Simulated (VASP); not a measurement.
# MgO (Fm-3m) in VASP: a series of runs

Runs on MgO. Level: r2SCAN. Tasks: single point, relaxation of cell and atoms.

Everything below comes from runs of VASP 6.6.1. Logs are shortened: lines on timing, memory, paths and dates and some standing lists are left out, and cuts for length are marked.

## (1) The cell of the first run

Symmetry: Fm-3m, No. 225, cubic system. Conventional cell: a = 4.109 Å, b = 4.109 Å, c = 4.109 Å, α = 90.00°, β = 90.00°, γ = 90.00°. Mg (site symmetry m-3m) has 6 O at 2.05 Å within 2.7 Å. O (site symmetry m-3m) has 6 Mg at 2.05 Å within 2.7 Å.

## (2) Single point, r2SCAN

POSCAR

```
MgO
1.0
    0.0000000000      2.0542572130      2.0542572130
    2.0542572130      0.0000000000      2.0542572130
    2.0542572130      2.0542572130      0.0000000000
Mg O
1 1
Direct
    0.0000000000      0.0000000000      0.0000000000
    0.5000000000      0.5000000000      0.5000000000
```

INCAR.step1

```
SYSTEM = MgO
ALGO     = Normal         ! electronic algorithm
EDIFF    = 1E-5           ! SCF threshold, eV
ENCUT    = 660            ! plane-wave cutoff, eV
GGA      = PE             ! functional
GGA_COMPAT= .FALSE.      
ISMEAR   = 0              ! smearing method
LASPH    = .TRUE.         ! aspherical terms in the spheres
LCHARG   = .FALSE.        ! write CHGCAR
LREAL    = .FALSE.        ! projectors in reciprocal space
LWAVE    = .TRUE.         ! write WAVECAR
NBANDS   = 11             ! bands
NELM     = 120            ! most SCF steps
PREC     = Accurate       ! precision mode
SIGMA    = 0.01           ! smearing width, eV
```

INCAR.step2

```
SYSTEM = MgO
ALGO     = Normal         ! electronic algorithm
EDIFF    = 1E-6           ! SCF threshold, eV
ENCUT    = 660            ! plane-wave cutoff, eV
GGA_COMPAT= .FALSE.      
ISIF     = 2              ! what is computed and relaxed
ISMEAR   = 0              ! smearing method
ISTART   = 1            
LASPH    = .TRUE.         ! aspherical terms in the spheres
LCHARG   = .FALSE.        ! write CHGCAR
LMIXTAU  = .TRUE.       
LREAL    = .FALSE.        ! projectors in reciprocal space
LWAVE    = .FALSE.        ! write WAVECAR
METAGGA  = R2SCAN         ! meta-GGA
NBANDS   = 11             ! bands
NELM     = 120            ! most SCF steps
PREC     = Accurate       ! precision mode
SIGMA    = 0.01           ! smearing width, eV
```

KPOINTS

```
k-points
0
G
  10 10 10
  0 0 0
```

Potentials or basis: VASP PAW PBE potentials, release 64 (Mg, O).

Started as:

```sh
$ cat potpaw_PBE.64/Mg/POTCAR potpaw_PBE.64/O/POTCAR > POTCAR
$ cp INCAR.step1 INCAR
$ mpirun -np 1 vasp_std > vasp.out
$ cp INCAR.step2 INCAR
$ mpirun -np 1 vasp_std > vasp.out
```

OUTCAR:

```text
SYSTEM = MgO
   EDIFF = 1E-6
   ENCUT = 660
   ISIF = 2
   ISMEAR = 0
   ISTART = 1
   LASPH = .TRUE.
   LREAL = .FALSE.
   METAGGA = R2SCAN
   NELM = 120
   PREC = Accurate

 ion  position               nearest neighbor table
   1  0.000  0.000  0.000-   2 2.05   2 2.05   2 2.05   2 2.05   2 2.05   2 2.05
   2  0.500  0.500  0.500-   1 2.05   1 2.05   1 2.05   1 2.05   1 2.05   1 2.05

  LATTYP: Found a face centered cubic cell.
 ALAT       =     4.1085144260

  Lattice vectors:

 A1 = (   0.0000000000,   2.0542572130,   2.0542572130)
 A2 = (   2.0542572130,   0.0000000000,   2.0542572130)
 A3 = (   2.0542572130,   2.0542572130,   0.0000000000)

Analysis of symmetry for initial positions (statically):
=====================================================================
 Subroutine PRICEL returns:
 Original cell was already a primitive cell.

 Routine SETGRP: Setting up the symmetry group for a
 face centered cubic supercell.

 Subroutine GETGRP returns: Found 48 space group operations
 (whereof 48 operations were pure point group operations)
 out of a pool of 48 trial point group operations.

The static configuration has the point symmetry O_h .

Analysis of symmetry for dynamics (positions and initial velocities):
=====================================================================
 Subroutine PRICEL returns:
 Original cell was already a primitive cell.

 Routine SETGRP: Setting up the symmetry group for a
 face centered cubic supercell.

 Subroutine GETGRP returns: Found 48 space group operations
 (whereof 48 operations were pure point group operations)
 out of a pool of 48 trial point group operations.

The dynamic configuration has the point symmetry O_h .

 Subroutine INISYM returns: Found 48 space group operations
 (whereof 48 operations are pure point group operations),
 and found     1 'primitive' translations

----------------------------------------------------------------------------------------

                                     Primitive cell

  volume of cell :      17.3378

  direct lattice vectors                    reciprocal lattice vectors
     0.000000000  2.054257213  2.054257213    -0.243396979  0.243396979  0.243396979
     2.054257213  0.000000000  2.054257213     0.243396979 -0.243396979  0.243396979
     2.054257213  2.054257213  0.000000000     0.243396979  0.243396979 -0.243396979

  length of vectors
     2.905158411  2.905158411  2.905158411     0.421575934  0.421575934  0.421575934

  position of ions in fractional coordinates (direct lattice)
     0.000000000  0.000000000  0.000000000
[... 81 lines left out ...]
   NSW    =      0    number of steps for IOM
   IBRION =     -1    ionic relax: 0-MD 1-quasi-New 2-CG
   NFREE  =      0    steps in history (QN), initial steepest desc. (CG)
   ISIF   =      2    stress and relaxation
   ISYM   =      2    0-nonsym 1-usesym 2-fastsym
   POTIM  = 0.5000    time-step for ionic-motion
   TEBEG  =    0.0;   TEEND  =   0.0 temperature during run
   PSTRESS=    0.0 pullay stress
   NELECT =       8.0000    total number of electrons
   NUPDOWN=      -1.0000    fix difference up-down
   EMIN   =  10.00;   EMAX   =-10.00  energy-range for DOS
   EFERMI =   0.00;   METHOD = LEGACY
   ISMEAR =     0;   SIGMA  =   0.01  broadening in eV -4-tet -1-fermi 0-gaus
   EFERMI_NEDOS =   21; number of points for ismear=-14 and -15
   IALGO  =     38    algorithm
   IMIX   =      4    mixing-type and parameters
     AMIX     =   0.40;   BMIX     =  1.00
     AMIX_MAG =   1.60;   BMIX_MAG =  1.00
  volume/ion in A,a.u.               =       8.67        58.50
  Fermi-wavevector in a.u.,A,eV,Ry     =   1.265047  2.390592 21.774002  1.600344
  Thomas-Fermi vector in A             =   2.398321
   LORBIT       =      0    0 simple, 1 ext, 2 COOP (PROOUT), +10 PAW based schemes
   METAGGA = R2SCAN    functional components
   LHFCALC =     F    Hartree Fock is set to
   AEXX    =    0.0000 exact exchange contribution
   IVDW    =     0    specifies the selected vdW correction
   LEPSILON=     F    determine dielectric tensor
   LRPA    =     F    only Hartree local field effects (RPA)
 non-spin polarized calculation
 Gauss-broadening in eV      SIGMA  =   0.01
  energy-cutoff  :      660.00
  volume of cell :       17.34
 maximum number of plane-waves:       692
   NGX = 13   NGY = 13   NGZ = 13

 number of electron       7.9999997 magnetization

 Free energy of the ion-electron system (eV)
  ---------------------------------------------------
  ext. energy  EPLUGINS =         0.00000000
  ---------------------------------------------------
  free energy    TOTEN  =       -16.12650007 eV

  energy without entropy =      -16.12650007  energy(sigma->0) =      -16.12650007

 E-fermi :   3.4422     XC(G=0): -11.9820

 val. band max:        3.3441164906   @ k =   0.0000   0.0000   0.0000
 cond. band min:       9.7452308490   @ k =   0.0000   0.0000   0.0000
 fundamental gap:      6.4011143584
 Fermi energy:         3.4421899273

 k-point     1 :       0.0000    0.0000    0.0000
  band No.  band energies     occupation
      1     -15.2530      2.00000
      2       3.3441      2.00000
      3       3.3441      2.00000
      4       3.3441      2.00000
      5       9.7452      0.00000
      6      20.6221      0.00000
      7      20.6221      0.00000
      8      20.6221      0.00000
      9      24.9905      0.00000
     10      26.8371      0.00000
     11      26.8371      0.00000
[... 309 lines left out ...]
 k-point    24 :       0.4000    0.3000    0.0000
  band No.  band energies     occupation
      1     -13.8736      2.00000
      2      -0.4893      2.00000
      3       1.9132      2.00000
      4       2.1460      2.00000
      5      14.4504      0.00000
      6      15.0189      0.00000
      7      18.9709      0.00000
      8      23.8558      0.00000
      9      24.0977      0.00000
     10      30.6020      0.00000
     11      33.4277      0.00000

 [... further k-points ...]
[... 5 lines left out ...]
  --------------------------------------------------------------------------------------
  -------------------------------------------------------------------------------------
  Total        1.2799594      1.2799594      1.2799594      0.0000000      0.0000000      0.0000000
  in kB      118.2802728    118.2802728    118.2802728      0.0000000      0.0000000      0.0000000
  external PRESSURE =     118.2802728 kB  Pullay stress =       0.0000000 kB

 VOLUME and BASIS-vectors are now :
 -----------------------------------------------------------------------------
  energy-cutoff  :      660.00
  volume of cell :       17.34
      direct lattice vectors                 reciprocal lattice vectors
     0.000000000  2.054257213  2.054257213    -0.243396979  0.243396979  0.243396979
     2.054257213  0.000000000  2.054257213     0.243396979 -0.243396979  0.243396979
     2.054257213  2.054257213  0.000000000     0.243396979  0.243396979 -0.243396979

 POSITION                                       TOTAL-FORCE (eV/Angst)
 -----------------------------------------------------------------------------------
      0.00000      0.00000      0.00000        -0.000000     -0.000000      0.000000
      2.05426      2.05426      2.05426         0.000000      0.000000      0.000000
 -----------------------------------------------------------------------------------
    total drift:                               -0.000000     -0.000000      0.000000

  FREE ENERGIE OF THE ION-ELECTRON SYSTEM (eV)
  ---------------------------------------------------
  free  energy   TOTEN  =       -16.1265000721 eV

  energy  without entropy=      -16.1265000721  energy(sigma->0) =      -16.12650007
```

Run time: 30 s. Hardware: 1 thread of Intel Xeon 8481C, shared host; peak memory 0.15 GiB.

Results:

- Free energy: -16.1265 eV
- Pressure: 11.8 GPa
- Band gap on the k mesh: 6.40 eV

Caveat: the cell stands under pressure; the PAW data sets were made with another functional, which shifts forces and pressure a little.

(Part 1 of 3 ends here.)
